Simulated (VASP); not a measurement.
# AlCo (CsCl type) (Pm-3m) in VASP: further runs

The runs below take AlCo (CsCl type) through single point, with HSE06, PBE.

Everything below comes from runs of VASP 6.6.1. Logs are shortened: lines on timing, memory, paths and dates and some standing lists are left out, and cuts for length are marked.

## Step 1: The cell of the first run

It takes space group Pm-3m (No. 221, cubic). The conventional cell has a = 2.772 Å, b = 2.772 Å, c = 2.772 Å, α = 90.00°, β = 90.00°, γ = 90.00°. Co (site symmetry m-3m) has 8 Al at 2.40 Å and 6 Co at 2.77 Å within 3.2 Å. Within 3.2 Å of Al (site symmetry m-3m) lie 8 Co at 2.40 Å and 6 Al at 2.77 Å.

## Step 2: Single point, HSE06

POSCAR

```
AlCo
1.0
    2.7718781547      0.0000000000      0.0000000000
    0.0000000000      2.7718781547      0.0000000000
    0.0000000000      0.0000000000      2.7718781547
Co Al
1 1
Direct
    0.0000000000      0.0000000000      0.0000000000
    0.5000000000      0.5000000000      0.5000000000
```

INCAR.step1

```
PREC = Accurate ; ENCUT = 510
EDIFF = 1E-5 ; ISMEAR = -1
SIGMA = 0.1 ; LREAL = False
LASPH = True ; NELM = 120
ALGO = Normal ; ISIF = 2
LWAVE = True ; LCHARG = False
NBANDS = 17 ; GGA = PE
GGA_COMPAT = False
```

INCAR.step2

```
PREC = Accurate ; ENCUT = 510
EDIFF = 1E-6 ; ISMEAR = -1
SIGMA = 0.1 ; LREAL = False
LASPH = True ; NELM = 120
ALGO = Normal ; ISIF = 2
LWAVE = False ; LCHARG = False
GGA = PE ; LHFCALC = True
HFSCREEN = 0.2079 ; PRECFOCK = Normal
NBANDS = 17 ; ISTART = 1
GGA_COMPAT = False
```

KPOINTS

```
regular mesh
0
Gamma
  4 4 4
```

Potentials or basis: VASP PAW PBE potentials, release 64 (Co_sv, Al).

Command:

```sh
$ cat potpaw_PBE.64/Co_sv/POTCAR potpaw_PBE.64/Al/POTCAR > POTCAR
$ cp INCAR.step1 INCAR
$ mpirun -np 1 vasp_std > vasp.out
$ cp INCAR.step2 INCAR
$ mpirun -np 1 vasp_std > vasp.out
```

OUTCAR:

```text
PREC = Accurate
   ENCUT = 510
   EDIFF = 1E-6
   ISMEAR = -1
   LREAL = False
   LASPH = True
   NELM = 120
   ISIF = 2
   GGA = PE
   LHFCALC = True
   HFSCREEN = 0.2079
   PRECFOCK = Normal
   ISTART = 1

 ion  position               nearest neighbor table
   1  0.000  0.000  0.000-   2 2.40   2 2.40   2 2.40   2 2.40   2 2.40   2 2.40   2 2.40   2 2.40

   2  0.500  0.500  0.500-   1 2.40   1 2.40   1 2.40   1 2.40   1 2.40   1 2.40   1 2.40   1 2.40

  LATTYP: Found a simple cubic cell.
 ALAT       =     2.7718781547

  Lattice vectors:

 A1 = (   2.7718781547,   0.0000000000,   0.0000000000)
 A2 = (   0.0000000000,   2.7718781547,   0.0000000000)
 A3 = (   0.0000000000,   0.0000000000,   2.7718781547)

Analysis of symmetry for initial positions (statically):
=====================================================================
 Subroutine PRICEL returns:
 Original cell was already a primitive cell.

 Routine SETGRP: Setting up the symmetry group for a
 simple cubic supercell.

 Subroutine GETGRP returns: Found 48 space group operations
 (whereof 48 operations were pure point group operations)
 out of a pool of 48 trial point group operations.

The static configuration has the point symmetry O_h .

Analysis of symmetry for dynamics (positions and initial velocities):
=====================================================================
 Subroutine PRICEL returns:
 Original cell was already a primitive cell.

 Routine SETGRP: Setting up the symmetry group for a
 simple cubic supercell.

 Subroutine GETGRP returns: Found 48 space group operations
 (whereof 48 operations were pure point group operations)
 out of a pool of 48 trial point group operations.

The dynamic configuration has the point symmetry O_h .

 Subroutine INISYM returns: Found 48 space group operations
 (whereof 48 operations are pure point group operations),
 and found     1 'primitive' translations

----------------------------------------------------------------------------------------

                                     Primitive cell

  volume of cell :      21.2972

  direct lattice vectors                    reciprocal lattice vectors
     2.771878155  0.000000000  0.000000000     0.360766218  0.000000000  0.000000000
     0.000000000  2.771878155  0.000000000     0.000000000  0.360766218  0.000000000
     0.000000000  0.000000000  2.771878155     0.000000000  0.000000000  0.360766218

  length of vectors
     2.771878155  2.771878155  2.771878155     0.360766218  0.360766218  0.360766218

  position of ions in fractional coordinates (direct lattice)
     0.000000000  0.000000000  0.000000000
     0.500000000  0.500000000  0.500000000

  ion indices of the primitive-cell ions
   primitive index   ion index
                 1           1
                 2           2

----------------------------------------------------------------------------------------

 KPOINTS: regular mesh

Automatic generation of k-mesh.
 Grid dimensions read from file:
 generate k-points for:    4    4    4

 Generating k-lattice:

  Cartesian coordinates                     Fractional coordinates (reciprocal lattice)
     0.090191555  0.000000000  0.000000000     0.250000000  0.000000000  0.000000000
     0.000000000  0.090191555  0.000000000     0.000000000  0.250000000  0.000000000
     0.000000000  0.000000000  0.090191555     0.000000000  0.000000000  0.250000000

  Length of vectors
     0.090191555  0.090191555  0.090191555

  Shift w.r.t. Gamma in fractional coordinates (k-lattice)
     0.000000000  0.000000000  0.000000000

 Subroutine IBZKPT returns following result:
 ===========================================

 Found     10 irreducible k-points:

 Following reciprocal coordinates:
            Coordinates               Weight
  0.000000  0.000000  0.000000      1.000000
  0.250000  0.000000  0.000000      6.000000
  0.500000  0.000000  0.000000      3.000000
  0.250000  0.250000  0.000000     12.000000
  0.500000  0.250000  0.000000     12.000000
  0.500000  0.500000  0.000000      3.000000
  0.250000  0.250000  0.250000      8.000000
  0.500000  0.250000  0.250000     12.000000
  0.500000  0.500000  0.250000      6.000000
  0.500000  0.500000  0.500000      1.000000
   k-points           NKPTS =     10   k-points in BZ     NKDIM =     64   number of bands    NBANDS=     17
   number of dos      NEDOS =    301   number of ions     NIONS =      2
   total plane-waves  NPLWV =   8000
   dimension x,y,z NGX =    20 NGY =   20 NGZ =   20
   dimension x,y,z NGXF=    40 NGYF=   40 NGZF=   40
   ions per type =               1   1
   NGX,Y,Z   is equivalent  to a cutoff of  12.00, 12.00, 12.00 a.u.
   NGXF,Y,Z  is equivalent  to a cutoff of  23.99, 23.99, 23.99 a.u.
 SYSTEM =  unknown system
   PREC   = accura    normal or accurate (medium, high low for compatibility)
   ISTART =      1    job   : 0-new  1-cont  2-samecut
   ICHARG =      0    charge: 1-file 2-atom 10-const
   ISPIN  =      1    spin polarized calculation?
   LNONCOLLINEAR =      F non collinear calculations
   LSORBIT =      F    spin-orbit coupling
   LASPH  =      T    aspherical Exc in radial PAW
   ENCUT  =  510.0 eV  37.48 Ry    6.12 a.u.   5.10  5.10  5.10*2*pi/ulx,y,z
   NELM   =    120;   NELMIN=  2; NELMDL=  0     # of ELM steps
   EDIFF  = 0.1E-05   stopping-criterion for ELM
   LREAL  =      F    real-space projection
   EDIFFG = 0.1E-04   stopping-criterion for IOM
   NSW    =      0    number of steps for IOM
   IBRION =     -1    ionic relax: 0-MD 1-quasi-New 2-CG
   NFREE  =      0    steps in history (QN), initial steepest desc. (CG)
   ISIF   =      2    stress and relaxation
   ISYM   =      3    0-nonsym 1-usesym 2-fastsym
   POTIM  = 0.5000    time-step for ionic-motion
   TEBEG  =    0.0;   TEEND  =   0.0 temperature during run
   PSTRESS=    0.0 pullay stress
   NELECT =      20.0000    total number of electrons
   NUPDOWN=      -1.0000    fix difference up-down
   EMIN   =  10.00;   EMAX   =-10.00  energy-range for DOS
   EFERMI =   0.00;   METHOD = LEGACY
   ISMEAR =    -1;   SIGMA  =   0.10  broadening in eV -4-tet -1-fermi 0-gaus
   EFERMI_NEDOS =   21; number of points for ismear=-14 and -15
   IALGO  =     38    algorithm
   IMIX   =      1    mixing-type and parameters
     AMIX     =   0.40;   BMIX     =  1.00
     AMIX_MAG =   1.60;   BMIX_MAG =  1.00
  volume/ion in A,a.u.               =      10.65        71.86
  Fermi-wavevector in a.u.,A,eV,Ry     =   1.603162  3.029537 34.968712  2.570128
  Thomas-Fermi vector in A             =   2.699868
   LORBIT       =      0    0 simple, 1 ext, 2 COOP (PROOUT), +10 PAW based schemes
   GGA     = PE    functional components
   LHFCALC =     T    Hartree Fock is set to
   PRECFOCK=normal    Normal, Fast or Accurate (Low or Medium for compatibility)
   ENCUT4O =  -1.0   cutoff for four orbital integrals eV
   NKREDX  =     1    reduce k-point grid by
   NKREDY  =     1    reduce k-point grid by
   NKREDZ  =     1    reduce k-point grid by
   AEXX    =    0.2500 exact exchange contribution
   HFSCREEN=    0.2079 screening length (either q_TF or 0.3 A-1)
   HFSCREENC=   0.2079 screening length for correlation (either q_TF or 0.3 A-1)
   ENCUTFOCK=  -1.0 apply spherical cutoff to Coloumb kernel
   IVDW    =     0    specifies the selected vdW correction
   LEPSILON=     F    determine dielectric tensor
   LRPA    =     F    only Hartree local field effects (RPA)
 non-spin polarized calculation
  energy-cutoff  :      510.00
  volume of cell :       21.30
 maximum number of plane-waves:       587
  NGX = 16; NGY = 16; NGZ = 16

 number of electron      19.9999949 magnetization

 Free energy of the ion-electron system (eV)
  ---------------------------------------------------
  ext. energy  EPLUGINS =         0.00000000
  ---------------------------------------------------
  free energy    TOTEN  =       -14.14327029 eV

  energy without entropy =      -14.11651164  energy(sigma->0) =      -14.12989097

 E-fermi :  12.4162     XC(G=0): -10.5158

 val. band max:       12.0751140125   @ k =   0.5000   0.5000   0.2500
 cond. band min:      12.4519585311   @ k =   0.5000   0.5000   0.5000
 fundamental gap:      0.3768445187
 Fermi energy:        12.4162194580

 k-point     1 :       0.0000    0.0000    0.0000
  band No.  band energies     occupation
      1     -88.4861      2.00000
      2     -50.1260      2.00000
      3     -50.1260      2.00000
      4     -50.1260      2.00000
      5      -0.6878      2.00000
      6       8.3260      2.00000
[... 9 lines left out ...]
     16      30.6967      0.00000
     17      36.7154      0.00000

 k-point     2 :       0.2500    0.0000    0.0000
  band No.  band energies     occupation
      1     -88.4831      2.00000
      2     -50.1644      2.00000
      3     -50.1229      2.00000
      4     -50.1229      2.00000
      5       0.6877      2.00000
      6       7.9154      2.00000
[... 9 lines left out ...]
     16      30.9175      0.00000
     17      30.9175      0.00000

 k-point     3 :       0.5000    0.0000    0.0000
  band No.  band energies     occupation
      1     -88.4802      2.00000
      2     -50.2067      2.00000
      3     -50.1210      2.00000
      4     -50.1210      2.00000
      5       4.3621      2.00000
      6       4.4303      2.00000
[... 9 lines left out ...]
     16      26.1304      0.00000
     17      29.5904      0.00000

 k-point     4 :       0.2500    0.2500    0.0000
  band No.  band energies     occupation
      1     -88.4802      2.00000
      2     -50.1631      2.00000
      3     -50.1627      2.00000
      4     -50.1209      2.00000
      5       1.9766      2.00000
      6       7.9145      2.00000
[... 9 lines left out ...]
     16      31.0738      0.00000
     17      31.5393      0.00000
[... 63 lines left out ...]
      1     -88.4743      2.00000
      2     -50.2030      2.00000
      3     -50.1602      2.00000
      4     -50.1593      2.00000
      5       5.3782      2.00000
      6       6.6418      2.00000
[... 9 lines left out ...]
     16      27.3449      0.00000
     17      32.1713      0.00000

 k-point     9 :       0.5000    0.5000    0.2500
  band No.  band energies     occupation
      1     -88.4713      2.00000
      2     -50.2011      2.00000
      3     -50.2011      2.00000
      4     -50.1576      2.00000
      5       5.8925      2.00000
      6       7.2052      2.00000
[... 9 lines left out ...]
     16      22.8921      0.00000
     17      27.8220      0.00000

 k-point    10 :       0.5000    0.5000    0.5000
  band No.  band energies     occupation
      1     -88.4683      2.00000
      2     -50.1999      2.00000
      3     -50.1999      2.00000
      4     -50.1999      2.00000
      5       6.5443      2.00000
      6       6.5443      2.00000
[... 9 lines left out ...]
     16      18.5520      0.00000
     17      23.8508      0.00000

------------------------ aborting loop because EDIFF is reached ----------------------------------------

  FORCE on cell =-STRESS in cart. coord.  units (eV):
  Direction    XX          YY          ZZ          XY          YZ          ZX
  --------------------------------------------------------------------------------------
  -------------------------------------------------------------------------------------
  Total        1.2561639      1.2561639      1.2561639     -0.0000000     -0.0000000      0.0000000
  in kB       94.5005853     94.5005853     94.5005853     -0.0000000     -0.0000000      0.0000000
  external PRESSURE =      94.5005853 kB  Pullay stress =       0.0000000 kB

 VOLUME and BASIS-vectors are now :
 -----------------------------------------------------------------------------
  energy-cutoff  :      510.00
  volume of cell :       21.30
      direct lattice vectors                 reciprocal lattice vectors
     2.771878155  0.000000000  0.000000000     0.360766218  0.000000000  0.000000000
     0.000000000  2.771878155  0.000000000     0.000000000  0.360766218  0.000000000
     0.000000000  0.000000000  2.771878155     0.000000000  0.000000000  0.360766218

 POSITION                                       TOTAL-FORCE (eV/Angst)
 -----------------------------------------------------------------------------------
      0.00000      0.00000      0.00000         0.000000      0.000000      0.000000
      1.38594      1.38594      1.38594         0.000000      0.000000      0.000000
 -----------------------------------------------------------------------------------
    total drift:                                0.000000      0.000000      0.000001

  FREE ENERGIE OF THE ION-ELECTRON SYSTEM (eV)
  ---------------------------------------------------
  free  energy   TOTEN  =       -14.1432702910 eV

  energy  without entropy=      -14.1165116434  energy(sigma->0) =      -14.12989097
```

It took 2.4 min on 1 thread of Intel Xeon Platinum 8488C (Sapphire Rapids), shared host; peak memory 0.23 GiB.

What came out:

```yaml
Free_energy: -14.1433 eV
Pressure: 9.5 GPa
Band_gap_on_the_k_mesh: zero (bands 10 and 11 overlap by 2.55 eV)
```

Levels at points of the mesh, in eV from the Fermi level:
```tsv
k point	band 7	band 8	band 9	band 10	band 11	band 12	band 13	band 14
(0.00, 0.00, 0.00)	-4.09	-2.52	-2.52	-2.52	7.22	7.22	7.22	10.35
(0.50, 0.00, 0.00)	-3.52	-3.52	-3.35	-2.41	0.82	9.41	12.22	12.22
(0.50, 0.50, 0.00)	-3.33	-3.33	-3.31	-3.31	0.12	3.57	4.08	14.93
(0.50, 0.50, 0.50)	-5.87	0.04	0.04	2.63	2.63	2.63	5.69	6.14
```

Caveat: the k points lie up to 0.57 Å⁻¹ apart, too coarse for converged energies and pressures of a metal; the PAW data sets were made with another functional, which shifts forces and pressure a little; the run has no spin polarisation. Spin polarisation is off, so any magnetic state and its effect on volume and gap are missing.

## Step 3: Single point, PBE

This run uses another cell than the first one, of 11.57 Å³/atom.

INCAR

```
SYSTEM = AlCo
PREC = Accurate
ENCUT = 690
EDIFF = 1E-6
ISMEAR = -1
SIGMA = 0.1
LREAL = .False.
LASPH = .True.
NELM = 120
ALGO = Normal
ISIF = 2
LWAVE = .False.
LCHARG = .False.
GGA = PE
NBANDS = 17
GGA_COMPAT = .False.
```

KPOINTS

```
regular mesh
0
Gamma
  8 8 8
  0 0 0
```

POSCAR

```
AlCo
1.0
    2.8500000000      0.0000000000      0.0000000000
    0.0000000000      2.8500000000      0.0000000000
    0.0000000000      0.0000000000      2.8500000000
Co Al
1 1
Direct
    0.0000000000      0.0000000000      0.0000000000
    0.5000000000      0.5000000000      0.5000000000
```

Potentials or basis: VASP PAW PBE potentials, release 64 (Co_sv, Al).

Command:

```sh
$ cat potpaw_PBE.64/Co_sv/POTCAR potpaw_PBE.64/Al/POTCAR > POTCAR
$ mpirun -np 1 vasp_std > vasp.out
```

OUTCAR:

```text
SYSTEM = AlCo
   PREC = Accurate
   ENCUT = 690
   EDIFF = 1E-6
   ISMEAR = -1
   LREAL = .False.
   LASPH = .True.
   NELM = 120
   ISIF = 2
   GGA = PE

 ion  position               nearest neighbor table
   1  0.000  0.000  0.000-   2 2.47   2 2.47   2 2.47   2 2.47   2 2.47   2 2.47   2 2.47   2 2.47

   2  0.500  0.500  0.500-   1 2.47   1 2.47   1 2.47   1 2.47   1 2.47   1 2.47   1 2.47   1 2.47

  LATTYP: Found a simple cubic cell.
 ALAT       =     2.8500000000

  Lattice vectors:

 A1 = (   2.8500000000,   0.0000000000,   0.0000000000)
 A2 = (   0.0000000000,   2.8500000000,   0.0000000000)
 A3 = (   0.0000000000,   0.0000000000,   2.8500000000)

Analysis of symmetry for initial positions (statically):
=====================================================================
 Subroutine PRICEL returns:
 Original cell was already a primitive cell.

 Routine SETGRP: Setting up the symmetry group for a
 simple cubic supercell.

 Subroutine GETGRP returns: Found 48 space group operations
 (whereof 48 operations were pure point group operations)
[... 159 lines left out ...]
  free energy    TOTEN  =       -12.06567401 eV

  energy without entropy =      -12.03135030  energy(sigma->0) =      -12.04851215

 E-fermi :  11.3630     XC(G=0): -12.4943

 val. band max:       11.3473112340   @ k =   0.5000   0.3750   0.0000
 cond. band min:      11.4360753296   @ k =   0.5000   0.3750   0.1250
 fundamental gap:      0.0887640956
 Fermi energy:        11.3630302419

 k-point     1 :       0.0000    0.0000    0.0000
  band No.  band energies     occupation
      1     -83.3614      2.00000
      2     -46.6481      2.00000
      3     -46.6481      2.00000
      4     -46.6481      2.00000
      5       0.2956      2.00000
      6       8.4260      2.00000
[... 457 lines left out ...]
      4     -46.6477      2.00000
      5       5.9719      2.00000
      6       7.3136      2.00000
[... 9 lines left out ...]
     16      24.8289      0.00000
     17      28.8564      0.00000

 [... further k-points ...]

------------------------ aborting loop because EDIFF is reached ----------------------------------------

  FORCE on cell =-STRESS in cart. coord.  units (eV):
  Direction    XX          YY          ZZ          XY          YZ          ZX
  --------------------------------------------------------------------------------------
  -------------------------------------------------------------------------------------
  Total       -0.0181936     -0.0181936     -0.0181936     -0.0000000     -0.0000000      0.0000000
  in kB       -1.2591977     -1.2591977     -1.2591977     -0.0000000     -0.0000000      0.0000000
  external PRESSURE =      -1.2591977 kB  Pullay stress =       0.0000000 kB

 VOLUME and BASIS-vectors are now :
 -----------------------------------------------------------------------------
  energy-cutoff  :      690.00
  volume of cell :       23.15
      direct lattice vectors                 reciprocal lattice vectors
     2.850000000  0.000000000  0.000000000     0.350877193  0.000000000  0.000000000
     0.000000000  2.850000000  0.000000000     0.000000000  0.350877193  0.000000000
     0.000000000  0.000000000  2.850000000     0.000000000  0.000000000  0.350877193

 POSITION                                       TOTAL-FORCE (eV/Angst)
 -----------------------------------------------------------------------------------
      0.00000      0.00000      0.00000         0.000000      0.000000      0.000000
      1.42500      1.42500      1.42500         0.000000      0.000000      0.000000
 -----------------------------------------------------------------------------------
    total drift:                                0.000000      0.000000      0.000000

  FREE ENERGIE OF THE ION-ELECTRON SYSTEM (eV)
  ---------------------------------------------------
  free  energy   TOTEN  =       -12.0656740055 eV

  energy  without entropy=      -12.0313503023  energy(sigma->0) =      -12.04851215
```

stdout:

```text
POSCAR found type information on POSCAR CoAl
 POSCAR found :  2 types and       2 ions
 scaLAPACK will be used
 LDA part: xc-table for (Slater+PW92), standard interpolation
 POSCAR, INCAR and KPOINTS ok, starting setup
 FFT: planning ... GRIDC
 FFT: planning ... GRID_SOFT
 FFT: planning ... GRID
 WAVECAR not read
 entering main loop
```

It took 18 s on 1 thread of AMD EPYC 7R43 (Zen 3), shared host; peak memory 0.11 GiB.

What came out:

| Quantity | Value |
| --- | --- |
| Free energy | -12.0657 eV |
| Pressure | -0.1 GPa |
| Band gap on the k mesh | zero (bands 10 and 11 overlap by 2.58 eV) |

Levels at points of the mesh, in eV from the Fermi level:
```tsv
k point	band 8	band 9	band 10	band 11	band 12	band 13
(0.00, 0.00, 0.00)	-0.80	-0.80	-0.80	5.97	5.97	5.97
(0.50, 0.00, 0.00)	-1.68	-1.68	-0.69	0.22	8.41	10.61
(0.50, 0.50, 0.00)	-2.68	-1.47	-1.47	-0.20	2.44	3.50
(0.50, 0.50, 0.50)	-0.16	-0.16	2.38	2.38	2.38	4.13
```

Caveat: the run has no spin polarisation.

[end of part 1 of 2]

The gap in the log of VASP goes by the Fermi energy; the results here count the filled bands.